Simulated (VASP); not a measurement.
# Se (P3_121) in VASP: elastic constants with PBE

Aim: the elastic constants of Se with PBE.

Program: VASP 6.6.1. These are calculated values, not measurements. Logs are shortened: lines on timing, memory, paths and dates and some standing lists are left out, and cuts for length are marked.

## (1) The cell of the first run

It takes space group P3_121 (No. 152, trigonal). Conventional cell: a = 4.366 Å, b = 4.366 Å, c = 4.954 Å, α = 90.00°, β = 90.00°, γ = 120.00°. Within 3.2 Å of Se (site symmetry 2) lie 2 Se at 2.41 Å.

## (2) Elastic constants, PBE

Contents of INCAR:

```
ALGO = Normal
EDIFF = 1E-8
ENCUT = 500
GGA = PE
GGA_COMPAT = F
IBRION = 6
ISIF = 3
ISMEAR = 0
LASPH = T
LCHARG = F
LREAL = F
LWAVE = F
NBANDS = 16
NELM = 120
NFREE = 2
NSW = 1
POTIM = 0.015
PREC = Accurate
SIGMA = 0.01
```

Contents of KPOINTS:

```
k-points
0
Gamma
  5 5 4
```

Contents of POSCAR:

```
Se
1.0
    4.3662000000      0.0000000000      0.0000000000
   -2.1831000000      3.7812401180      0.0000000000
    0.0000000000      0.0000000000      4.9536000000
Se
3
Direct
    0.7682911491      0.7682911491      0.0000000000
    0.0000000000      0.2317088509      0.6666666667
    0.2317088509      0.0000000000      0.3333333333
```

Potentials or basis: VASP PAW PBE potentials, release 64 (Se).

On the command line:

```
$ cat potpaw_PBE.64/Se/POTCAR > POTCAR
$ mpirun -np 1 vasp_std > vasp.out
```

OUTCAR:

```text
EDIFF = 1E-8
   ENCUT = 500
   GGA = PE
   IBRION = 6
   ISIF = 3
   ISMEAR = 0
   LASPH = T
   LREAL = F
   NELM = 120
   NFREE = 2
   NSW = 1
   POTIM = 0.015
   PREC = Accurate

 ion  position               nearest neighbor table
   1  0.768  0.768  0.000-   2 2.41   3 2.41
   2  0.000  0.232  0.667-   1 2.41   3 2.41
   3  0.232  0.000  0.333-   1 2.41   2 2.41

  LATTYP: Found a hexagonal cell.
 ALAT       =     4.3662000000
 C/A-ratio  =     1.1345334616

  Lattice vectors:

 A1 = (   4.3662000000,   0.0000000000,   0.0000000000)
 A2 = (  -2.1831000000,   3.7812401180,   0.0000000000)
 A3 = (   0.0000000000,   0.0000000000,   4.9536000000)

Analysis of symmetry for initial positions (statically):
=====================================================================
 Subroutine PRICEL returns:
 Original cell was already a primitive cell.

 Routine SETGRP: Setting up the symmetry group for a
 hexagonal supercell.

 Subroutine GETGRP returns: Found  6 space group operations
 (whereof  2 operations were pure point group operations)
 out of a pool of 24 trial point group operations.

The static configuration has the point symmetry C_2 .
 The point group associated with its full space group is D_3 .

Analysis of symmetry for dynamics (positions and initial velocities):
=====================================================================
 Subroutine PRICEL returns:
 Original cell was already a primitive cell.

 Routine SETGRP: Setting up the symmetry group for a
 hexagonal supercell.

 Subroutine GETGRP returns: Found  6 space group operations
 (whereof  2 operations were pure point group operations)
 out of a pool of 24 trial point group operations.

The dynamic configuration has the point symmetry C_2 .
 The point group associated with its full space group is D_3 .

 Subroutine INISYM returns: Found  6 space group operations
 (whereof  2 operations are pure point group operations),
 and found     1 'primitive' translations

----------------------------------------------------------------------------------------

                                     Primitive cell

  volume of cell :      81.7822

  direct lattice vectors                    reciprocal lattice vectors
     4.366200000  0.000000000  0.000000000     0.229032110  0.132231751  0.000000000
    -2.183100000  3.781240118  0.000000000     0.000000000  0.264463501  0.000000000
     0.000000000  0.000000000  4.953600000     0.000000000  0.000000000  0.201873385

  length of vectors
     4.366200000  4.366200000  4.953600000     0.264463501  0.264463501  0.201873385

  position of ions in fractional coordinates (direct lattice)
     0.768291149  0.768291149  0.000000000
     0.000000000  0.231708851  0.666666667
     0.231708851  0.000000000  0.333333333

  ion indices of the primitive-cell ions
   primitive index   ion index
                 1           1
                 2           2
                 3           3

----------------------------------------------------------------------------------------

 KPOINTS: k-points

Automatic generation of k-mesh.
[... 104 lines left out ...]
  ext. energy  EPLUGINS =         0.00000000
  ---------------------------------------------------
  free energy    TOTEN  =       -10.48623603 eV

  energy without entropy =      -10.48623603  energy(sigma->0) =      -10.48623603

------------------------ aborting loop because EDIFF is reached ----------------------------------------

  FORCE on cell =-STRESS in cart. coord.  units (eV):
  Direction    XX          YY          ZZ          XY          YZ          ZX
  --------------------------------------------------------------------------------------
  -------------------------------------------------------------------------------------
  Total        0.4172379      0.4172379      1.1749349      0.0000000     -0.0000000      0.0000000
  in kB        8.1740159      8.1740159     23.0178933      0.0000000     -0.0000000      0.0000000
  external PRESSURE =      13.1219750 kB  Pullay stress =       0.0000000 kB
[... 92 lines left out ...]
  FREE ENERGIE OF THE ION-ELECTRON SYSTEM (eV)
  ---------------------------------------------------
  free  energy   TOTEN  =       -10.4764309267 eV

  energy  without entropy=      -10.4764309267  energy(sigma->0) =      -10.47643093

[... ionic steps 4 to 14 ...]

--------------------------------------- Ionic step       15  -------------------------------------------

 number of electron      17.9999999 magnetization

------------------------ aborting loop because EDIFF is reached ----------------------------------------
[... 69 lines left out ...]
--------------------------------------- Ionic step       17  -------------------------------------------

 number of electron      17.9999998 magnetization

 Free energy of the ion-electron system (eV)
  ---------------------------------------------------
  ext. energy  EPLUGINS =         0.00000000
  ---------------------------------------------------
  free energy    TOTEN  =       -10.48531202 eV

  energy without entropy =      -10.48531202  energy(sigma->0) =      -10.48531202

 E-fermi :   2.7370     XC(G=0):  -8.8684

 val. band max:        2.6565924652   @ k =   0.4000   0.2000   0.5000
 cond. band min:       3.7045124197   @ k =   0.0000   0.0000   0.5000
 fundamental gap:      1.0479199544
 Fermi energy:         2.7369593514

 k-point     1 :       0.0000    0.0000    0.0000
  band No.  band energies     occupation
      1     -13.0156      2.00000
      2      -9.0365      2.00000
      3      -8.9848      2.00000
      4      -1.1049      2.00000
      5      -1.0673      2.00000
      6      -1.0452      2.00000
[... 433 lines left out ...]
      3      -9.1606      2.00000
      4      -2.2683      2.00000
      5      -2.1191      2.00000
      6      -0.4957      2.00000
[... 8 lines left out ...]
     15      11.0569      0.00000
     16      12.5095      0.00000

 [... further k-points ...]

------------------------ aborting loop because EDIFF is reached ----------------------------------------

  FORCE on cell =-STRESS in cart. coord.  units (eV):
  Direction    XX          YY          ZZ          XY          YZ          ZX
  --------------------------------------------------------------------------------------
  -------------------------------------------------------------------------------------
  Total        0.3671756      0.4724018      1.1777229     -0.0291780     -0.1364098     -0.0771838
  in kB        7.1932575      9.2547213     23.0725117     -0.5716201     -2.6723751     -1.5120911
  external PRESSURE =      13.1734968 kB  Pullay stress =       0.0000000 kB
[... 18 lines left out ...]
  FREE ENERGIE OF THE ION-ELECTRON SYSTEM (eV)
  ---------------------------------------------------
  free  energy   TOTEN  =       -10.4853120221 eV

  energy  without entropy=      -10.4853120221  energy(sigma->0) =      -10.48531202

 INTERNAL STRAIN TENSORS FROM STRAINED CELLS
 ============================================

 INTERNAL STRAIN TENSOR FOR ION    1 for displacements in x,y,z  (eV/Angst):
          X           Y           Z          XY          YZ          ZX
  --------------------------------------------------------------------------------
  x     6.15630     2.69976     5.19468     3.00062     2.02403     3.50345
  y     4.67833    10.66632     8.99745     1.72593    -3.50902     2.02504
  z     3.47696    -3.48065     0.00000     2.00541     9.05221     5.23418

 INTERNAL STRAIN TENSORS FROM DISPLACED ATOMS
 ============================================

 INTERNAL STRAIN TENSOR FOR ION    1 for displacements in x,y,z  (eV/Angst):
          X           Y           Z          XY          YZ          ZX
  --------------------------------------------------------------------------------
  x     6.15297     2.70216     5.18877     2.98997     2.02280     3.50351
  y     4.67879    10.65875     8.98721     1.72712    -3.50350     2.02270
  z     3.47212    -3.47212     0.00000     2.00463     9.04764     5.22366

 INTERNAL STRAIN TENSOR FOR ION    3 for displacements in x,y,z  (eV/Angst):
          X           Y           Z          XY          YZ          ZX
  --------------------------------------------------------------------------------
  x   -12.30851    -5.40175   -10.37754     0.00000    -4.04545     0.00000
  y     0.00000    -0.00000     0.00000    -3.45168     0.00000    -4.04555
  z     0.00000     0.00000     0.00000    -4.00925     0.00000   -10.44733

 Eigenvectors and eigenvalues of the dynamical matrix
 ----------------------------------------------------

   1 f  =    6.566689 THz    41.259727 2PiTHz  219.041184 cm-1    27.157633 meV
             X         Y         Z           dx          dy          dz
      1.677256  2.905093  0.000000    -0.216462   -0.124919   -0.368191
     -0.505844  0.876147  3.302400     0.216395   -0.125034   -0.367851
      1.011687  0.000000  1.651200     0.000067    0.249889    0.736041
[... 43 lines left out ...]
   9 f/i=    0.000737 THz     0.004631 2PiTHz    0.024584 cm-1     0.003048 meV
             X         Y         Z           dx          dy          dz
      1.677256  2.905093  0.000000    -0.569439   -0.095365    0.000026
     -0.505844  0.876147  3.302400    -0.569467   -0.095533   -0.000031
      1.011687  0.000000  1.651200    -0.569307   -0.095474    0.000006

--------------------------------------------------------------------------------------------------------

 ELASTIC MODULI CONTR FROM IONIC RELAXATION (kBar)
 Direction    XX          YY          ZZ          XY          YZ          ZX
 --------------------------------------------------------------------------------
 XX        -440.1104   -223.3420   -388.7578      0.0000   -153.0386     -0.0000
 YY        -223.3420   -440.1104   -388.7578      0.0000    153.0386      0.0000
 ZZ        -388.7578   -388.7578   -455.5945      0.0000     -0.0000     -0.0000
 XY           0.0000      0.0000      0.0000   -108.3842     -0.0000   -153.0387
 YZ        -153.0386    153.0386     -0.0000     -0.0000   -300.6422     -0.0000
 ZX          -0.0000     -0.0000     -0.0000   -153.0387      0.0000   -300.6428
 --------------------------------------------------------------------------------

 TOTAL ELASTIC MODULI (kBar)
 Direction    XX          YY          ZZ          XY          YZ          ZX
 --------------------------------------------------------------------------------
 XX         157.4266     57.8138    147.1642      0.0000     62.4670     -0.0000
 YY          57.8138    157.4266    147.1642      0.0000    -62.4670      0.0000
 ZZ         147.1642    147.1642    727.9175      0.0000     -0.0000     -0.0000
 XY           0.0000      0.0000      0.0000     49.8064     -0.0000     62.4669
 YZ          62.4670    -62.4670     -0.0000     -0.0000    187.3635     -0.0000
 ZX          -0.0000     -0.0000     -0.0000     62.4669      0.0000    187.3632
 --------------------------------------------------------------------------------
```

Wall time 3.6 min (1 thread of Intel Xeon 6975P-C (Granite Rapids), shared host); peak memory 0.26 GiB.

Results:

| Quantity | Value |
| --- | --- |
| Voigt bulk modulus | 21 GPa |
| Highest phonon frequency at Γ | 219 cm⁻¹ |

Phonon frequencies in cm⁻¹ (negative: imaginary):
| q point | frequencies |
| --- | --- |
| (0.000, 0.000, 0.000) | 0 0 0 103 135 135 219 219 219 |

Elastic tensor in Voigt notation (GPa, in the Cartesian axes of the cell as first typed):
```
17  7 16  6  0  0
 7 17 16 -6  0  0
16 16 75  0  0  0
 6 -6  0 19  0  0
 0  0  0  0 19  6
 0  0  0  0  6  5
```

Clamped-ion elastic tensor (GPa):
```
 61  29  55  22   0   0
 29  61  55 -22   0   0
 55  55 121   0   0   0
 22 -22   0  49   0   0
  0   0   0   0  49  22
  0   0   0   0  22  16
```

On the elastic constants: the pressures along x, y and z are 0.82, 0.82 and 2.3 GPa, from the first "in kB" line of OUTCAR. By the convention of its IBRION = 6 tables, VASP leaves the pressure out of the nine constants of the upper-left block (C11, C12, …, C33). The slopes of stress against strain, which give the moduli and decide stability, include it. So each of those nine had the mean of the pressures along its two axes added, and the others, such as C44, are unchanged. For a stress that isn't hydrostatic this is approximate, and the constants may still be off by about 1.5 GPa. That makes C11 17 GPa in place of 16, and the Voigt bulk modulus 21 GPa in place of 19. The table in the OUTCAR excerpt is as VASP printed it.

Caveat: the cell is under stress, which shifts elastic constants.
